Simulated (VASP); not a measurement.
# TaC (Fm-3m) in VASP: relaxation of cell and atoms with r2SCAN

Aim: the relaxation of cell and atoms of TaC with r2SCAN.

Program: VASP 6.6.1. These are calculated values, not measurements. Logs are shortened: lines on timing, memory, paths and dates and some standing lists are left out, and cuts for length are marked.

## 1. The cell of the first run

It takes space group Fm-3m (No. 225, cubic). Conventional cell: a = 4.462 Å, b = 4.462 Å, c = 4.462 Å, α = 90.00°, β = 90.00°, γ = 90.00°. Within 3.0 Å of Ta (site symmetry m-3m) lie 6 C at 2.23 Å. Within 3.0 Å of C (site symmetry m-3m) lie 6 Ta at 2.23 Å.

## 2. Relaxation of cell and atoms, r2SCAN

Input file POSCAR:

```
TaC
1.0
    0.0000000000      2.2311608421      2.2311608421
    2.2311608421      0.0000000000      2.2311608421
    2.2311608421      2.2311608421      0.0000000000
Ta C
1 1
Direct
    0.0000000000      0.0000000000      0.0000000000
    0.5000000000      0.5000000000      0.5000000000
```

Input file INCAR.step1:

```
PREC = Accurate ; ENCUT = 660
ISMEAR = 0 ; SIGMA = 0.1
LREAL = F ; LASPH = T
NELM = 120 ; GGA = PE
ALGO = Normal ; EDIFF = 1E-5
LWAVE = T ; LCHARG = F
GGA_COMPAT = F ; IBRION = 2
ISIF = 3 ; EDIFFG = -0.005
NELMIN = 4 ; NSW = 100
```

Input file INCAR.step2:

```
PREC = Accurate ; ENCUT = 660
EDIFF = 1E-7 ; ISMEAR = 0
SIGMA = 0.1 ; LREAL = F
LASPH = T ; NELM = 120
ALGO = Normal ; ISIF = 3
LWAVE = F ; LCHARG = F
METAGGA = R2SCAN ; LMIXTAU = T
IBRION = 2 ; NSW = 80
EDIFFG = -0.01 ; ISTART = 1
GGA_COMPAT = F ; NELMIN = 4
```

Input file KPOINTS:

```
regular mesh
0
Gamma
  16 16 16
```

Potentials or basis: VASP PAW PBE potentials, release 64 (Ta_pv, C).

On the command line:

```bash
cat potpaw_PBE.64/Ta_pv/POTCAR potpaw_PBE.64/C/POTCAR > POTCAR
cp INCAR.step1 INCAR
mpirun -np 1 vasp_std > vasp.out
cp INCAR.step2 INCAR
mpirun -np 1 vasp_std > vasp.out
```

OUTCAR:

```text
PREC = Accurate
   ENCUT = 660
   EDIFF = 1E-7
   ISMEAR = 0
   LREAL = F
   LASPH = T
   NELM = 120
   ISIF = 3
   METAGGA = R2SCAN
   IBRION = 2
   NSW = 80
   EDIFFG = -0.01
   ISTART = 1
   NELMIN = 4

 ion  position               nearest neighbor table
   1  0.000  0.000  0.000-   2 2.23   2 2.23   2 2.23   2 2.23   2 2.23   2 2.23
   2  0.500  0.500  0.500-   1 2.23   1 2.23   1 2.23   1 2.23   1 2.23   1 2.23

  LATTYP: Found a face centered cubic cell.
 ALAT       =     4.4623216842

  Lattice vectors:

 A1 = (   0.0000000000,   2.2311608421,   2.2311608421)
 A2 = (   2.2311608421,   0.0000000000,   2.2311608421)
 A3 = (   2.2311608421,   2.2311608421,   0.0000000000)

Analysis of symmetry for initial positions (statically):
=====================================================================
 Subroutine PRICEL returns:
 Original cell was already a primitive cell.

 Routine SETGRP: Setting up the symmetry group for a
 face centered cubic supercell.

 Subroutine GETGRP returns: Found 48 space group operations
 (whereof 48 operations were pure point group operations)
 out of a pool of 48 trial point group operations.

The static configuration has the point symmetry O_h .

Analysis of symmetry for dynamics (positions and initial velocities):
=====================================================================
 Subroutine PRICEL returns:
 Original cell was already a primitive cell.

 Routine SETGRP: Setting up the symmetry group for a
 face centered cubic supercell.

 Subroutine GETGRP returns: Found 48 space group operations
 (whereof 48 operations were pure point group operations)
 out of a pool of 48 trial point group operations.

The dynamic configuration has the point symmetry O_h .

 Subroutine INISYM returns: Found 48 space group operations
 (whereof 48 operations are pure point group operations),
 and found     1 'primitive' translations

----------------------------------------------------------------------------------------

                                     Primitive cell

  volume of cell :      22.2138

  direct lattice vectors                    reciprocal lattice vectors
     0.000000000  2.231160842  2.231160842    -0.224098591  0.224098591  0.224098591
     2.231160842  0.000000000  2.231160842     0.224098591 -0.224098591  0.224098591
     2.231160842  2.231160842  0.000000000     0.224098591  0.224098591 -0.224098591

  length of vectors
     3.155337923  3.155337923  3.155337923     0.388150145  0.388150145  0.388150145

  position of ions in fractional coordinates (direct lattice)
     0.000000000  0.000000000  0.000000000
     0.500000000  0.500000000  0.500000000

  ion indices of the primitive-cell ions
   primitive index   ion index
                 1           1
                 2           2

----------------------------------------------------------------------------------------

 KPOINTS: regular mesh

Automatic generation of k-mesh.
 Grid dimensions read from file:
 generate k-points for:   16   16   16

 Generating k-lattice:

  Cartesian coordinates                     Fractional coordinates (reciprocal lattice)
    -0.014006162  0.014006162  0.014006162     0.062500000  0.000000000  0.000000000
     0.014006162 -0.014006162  0.014006162     0.000000000  0.062500000  0.000000000
     0.014006162  0.014006162 -0.014006162     0.000000000  0.000000000  0.062500000

  Length of vectors
     0.024259384  0.024259384  0.024259384

  Shift w.r.t. Gamma in fractional coordinates (k-lattice)
     0.000000000  0.000000000  0.000000000

 Subroutine IBZKPT returns following result:
 ===========================================

 Found    145 irreducible k-points:

 Following reciprocal coordinates:
            Coordinates               Weight
  0.000000  0.000000  0.000000      1.000000
  0.062500  0.000000  0.000000      8.000000
  0.125000  0.000000  0.000000      8.000000
  0.187500  0.000000  0.000000      8.000000
  0.250000  0.000000  0.000000      8.000000
  0.312500  0.000000  0.000000      8.000000
[... 16 lines left out ...]
 -0.125000  0.062500  0.000000     24.000000
 -0.062500  0.062500  0.000000     12.000000
 [... further k-points ...]
   k-points           NKPTS =    145   k-points in BZ     NKDIM =    145   number of bands    NBANDS=     11
   number of dos      NEDOS =    301   number of ions     NIONS =      2
   total plane-waves  NPLWV =  21952
   dimension x,y,z NGX =    28 NGY =   28 NGZ =   28
   dimension x,y,z NGXF=    56 NGYF=   56 NGZF=   56
   ions per type =               1   1
   NGX,Y,Z   is equivalent  to a cutoff of  14.75, 14.75, 14.75 a.u.
   NGXF,Y,Z  is equivalent  to a cutoff of  29.50, 29.50, 29.50 a.u.
 SYSTEM =  unknown system
   PREC   = accura    normal or accurate (medium, high low for compatibility)
   ISTART =      1    job   : 0-new  1-cont  2-samecut
   ICHARG =      0    charge: 1-file 2-atom 10-const
   ISPIN  =      1    spin polarized calculation?
   LNONCOLLINEAR =      F non collinear calculations
   LSORBIT =      F    spin-orbit coupling
   LASPH  =      T    aspherical Exc in radial PAW
   ENCUT  =  660.0 eV  48.51 Ry    6.96 a.u.   6.61  6.61  6.61*2*pi/ulx,y,z
   NELM   =    120;   NELMIN=  4; NELMDL=  0     # of ELM steps
   EDIFF  = 0.1E-06   stopping-criterion for ELM
   LREAL  =      F    real-space projection
   EDIFFG = -.1E-01   stopping-criterion for IOM
   NSW    =     80    number of steps for IOM
   IBRION =      2    ionic relax: 0-MD 1-quasi-New 2-CG
   NFREE  =      1    steps in history (QN), initial steepest desc. (CG)
   ISIF   =      3    stress and relaxation
   ISYM   =      2    0-nonsym 1-usesym 2-fastsym
   POTIM  = 0.5000    time-step for ionic-motion
   TEBEG  =    0.0;   TEEND  =   0.0 temperature during run
   PSTRESS=    0.0 pullay stress
   NELECT =      15.0000    total number of electrons
   NUPDOWN=      -1.0000    fix difference up-down
   EMIN   =  10.00;   EMAX   =-10.00  energy-range for DOS
   EFERMI =   0.00;   METHOD = LEGACY
   ISMEAR =     0;   SIGMA  =   0.10  broadening in eV -4-tet -1-fermi 0-gaus
   EFERMI_NEDOS =   21; number of points for ismear=-14 and -15
   IALGO  =     38    algorithm
   IMIX   =      4    mixing-type and parameters
     AMIX     =   0.40;   BMIX     =  1.00
     AMIX_MAG =   1.60;   BMIX_MAG =  1.00
  volume/ion in A,a.u.               =      11.11        74.95
  Fermi-wavevector in a.u.,A,eV,Ry     =   1.436253  2.714125 28.066418  2.062824
  Thomas-Fermi vector in A             =   2.555462
   LORBIT       =      0    0 simple, 1 ext, 2 COOP (PROOUT), +10 PAW based schemes
   METAGGA = R2SCAN    functional components
   LHFCALC =     F    Hartree Fock is set to
   AEXX    =    0.0000 exact exchange contribution
   IVDW    =     0    specifies the selected vdW correction
   LEPSILON=     F    determine dielectric tensor
   LRPA    =     F    only Hartree local field effects (RPA)
 conjugate gradient relaxation of ions
 non-spin polarized calculation
 Gauss-broadening in eV      SIGMA  =   0.10
  energy-cutoff  :      660.00
  volume of cell :       22.21
 maximum number of plane-waves:       881
   NGX = 13   NGY = 13   NGZ = 13

--------------------------------------- Ionic step        1  -------------------------------------------

 number of electron      15.0000000 magnetization

 Free energy of the ion-electron system (eV)
  ---------------------------------------------------
  ext. energy  EPLUGINS =         0.00000000
  ---------------------------------------------------
  free energy    TOTEN  =       -59.86857651 eV

  energy without entropy =      -59.86676860  energy(sigma->0) =      -59.86767255

------------------------ aborting loop because EDIFF is reached ----------------------------------------

  FORCE on cell =-STRESS in cart. coord.  units (eV):
  Direction    XX          YY          ZZ          XY          YZ          ZX
  --------------------------------------------------------------------------------------
  -------------------------------------------------------------------------------------
  Total        0.1435953      0.1435953      0.1435953      0.0000000      0.0000000     -0.0000000
  in kB       10.3568611     10.3568611     10.3568611      0.0000000      0.0000000     -0.0000000
  external PRESSURE =      10.3568611 kB  Pullay stress =       0.0000000 kB

 VOLUME and BASIS-vectors are now :
 -----------------------------------------------------------------------------
  energy-cutoff  :      660.00
  volume of cell :       22.21
      direct lattice vectors                 reciprocal lattice vectors
     0.000000000  2.231160842  2.231160842    -0.224098591  0.224098591  0.224098591
     2.231160842  0.000000000  2.231160842     0.224098591 -0.224098591  0.224098591
     2.231160842  2.231160842  0.000000000     0.224098591  0.224098591 -0.224098591
[... 37 lines left out ...]
 POSITION                                       TOTAL-FORCE (eV/Angst)
 -----------------------------------------------------------------------------------
      2.23889      2.23889      4.47778         0.000000      0.000000     -0.000000
      2.23889      2.23889      2.23889        -0.000000     -0.000000      0.000000
 -----------------------------------------------------------------------------------
    total drift:                                0.000000     -0.000000      0.000000

  FREE ENERGIE OF THE ION-ELECTRON SYSTEM (eV)
  ---------------------------------------------------
  free  energy   TOTEN  =       -59.8675184208 eV

  energy  without entropy=      -59.8656894224  energy(sigma->0) =      -59.86660392

--------------------------------------- Ionic step        3  -------------------------------------------

 number of electron      15.0000000 magnetization

 Free energy of the ion-electron system (eV)
  ---------------------------------------------------
  ext. energy  EPLUGINS =         0.00000000
  ---------------------------------------------------
  free energy    TOTEN  =       -59.86879055 eV

  energy without entropy =      -59.86697655  energy(sigma->0) =      -59.86788355

 E-fermi :   8.3616     XC(G=0): -14.1981

 val. band max:        8.3513196059   @ k =   0.1250   0.0625   0.0000
 cond. band min:       8.4341617111   @ k =   0.0625   0.0625   0.0000
 fundamental gap:      0.0828421051
 Fermi energy:         8.3615820070

 k-point     1 :       0.0000    0.0000    0.0000
  band No.  band energies     occupation
      1     -28.0821      2.00000
      2     -28.0821      2.00000
      3     -28.0821      2.00000
      4      -7.3132      2.00000
      5       7.0401      2.00000
      6       7.0401      2.00000
      7       7.0401      2.00000
      8       7.7718      2.00000
      9       7.7718      2.00000
     10       7.7718      2.00000
     11       8.9719      0.00000

 k-point     2 :       0.0625    0.0000    0.0000
  band No.  band energies     occupation
      1     -28.1114      2.00000
      2     -28.0850      2.00000
      3     -28.0850      2.00000
      4      -7.2007      2.00000
      5       6.3581      2.00000
      6       6.6931      2.00000
      7       6.6931      2.00000
      8       7.4762      2.00000
      9       7.4762      2.00000
     10       8.2096      1.96842
     11       9.8411      0.00000
[... 295 lines left out ...]
 k-point    24 :      -0.0625    0.0625    0.0000
  band No.  band energies     occupation
      1     -28.1517      2.00000
      2     -28.1016      2.00000
      3     -28.0842      2.00000
      4      -7.0173      2.00000
      5       5.7628      2.00000
      6       6.0240      2.00000
      7       6.0567      2.00000
      8       7.2139      2.00000
      9       8.0958      1.99983
     10       8.6634      0.00002
     11       9.9841      0.00000

 [... further k-points ...]
[... 5 lines left out ...]
  --------------------------------------------------------------------------------------
  -------------------------------------------------------------------------------------
  Total        0.0007489      0.0007489      0.0007489      0.0000000      0.0000000     -0.0000000
  in kB        0.0538515      0.0538515      0.0538515      0.0000000      0.0000000     -0.0000000
  external PRESSURE =       0.0538515 kB  Pullay stress =       0.0000000 kB

 VOLUME and BASIS-vectors are now :
 -----------------------------------------------------------------------------
  energy-cutoff  :      660.00
  volume of cell :       22.28
      direct lattice vectors                 reciprocal lattice vectors
     0.000000000  2.233403002  2.233403002    -0.223873613  0.223873613  0.223873613
     2.233403002  0.000000000  2.233403002     0.223873613 -0.223873613  0.223873613
     2.233403002  2.233403002 -0.000000000     0.223873613  0.223873613 -0.223873613

 POSITION                                       TOTAL-FORCE (eV/Angst)
 -----------------------------------------------------------------------------------
      0.00000      0.00000     -0.00000         0.000000      0.000000     -0.000000
      2.23340      2.23340      2.23340        -0.000000     -0.000000      0.000000
 -----------------------------------------------------------------------------------
    total drift:                                0.000000      0.000000      0.000000

  FREE ENERGIE OF THE ION-ELECTRON SYSTEM (eV)
  ---------------------------------------------------
  free  energy   TOTEN  =       -59.8687905473 eV

  energy  without entropy=      -59.8669765533  energy(sigma->0) =      -59.86788355

 reached required accuracy - stopping structural energy minimisation
```

It took 6.8 min on 1 thread of Oxide Virtual Turin-like, shared host; peak memory 0.19 GiB.

Results:

```
Free energy                           : -59.8688 eV
Relaxed volume                        : 11.14 Å³/atom
Relaxed cell                          : a = 3.159 Å, b = 3.159 Å, c = 3.159 Å, α = 60.00°, β = 60.00°, γ = 60.00°
Space group after relaxing (to 0.1 Å) : Fm-3m (No. 225)
Energy gained by relaxing             : 0.1 meV/atom
Ionic steps                           : 3
Pressure after relaxing               : 0.0 GPa
Band gap on the k mesh                : zero (an odd number of electrons rules out a gap without spin polarisation)
```

The path:
| step | energy change (eV) | largest force (eV/Å) | pressure (GPa) | volume (Å³) |
| --- | --- | --- | --- | --- |
| 1 | 0.0000 | 0.0000 | 1.04 | 22.21 |
| 2 | 0.0011 | 0.0000 | -2.45 | 22.45 |
| 3 | -0.0002 | 0.0000 | 0.01 | 22.28 |

Final structure:
```
Ta C
1.0
     0.00000    2.23340    2.23340
     2.23340    0.00000    2.23340
     2.23340    2.23340    0.00000
Ta C
1 1
Direct
  0.00000 0.00000 0.00000
  0.50000 0.50000 0.50000
```

Caveat: the PAW data sets were made with another functional, which shifts forces and pressure a little; spin-orbit coupling is left out, which moves the levels of the heavy elements; an odd number of electrons without spin polarisation forces a metal; a magnetic or distorted state may lie lower.

The gap in the log of VASP goes by the Fermi energy; the results here count the filled bands.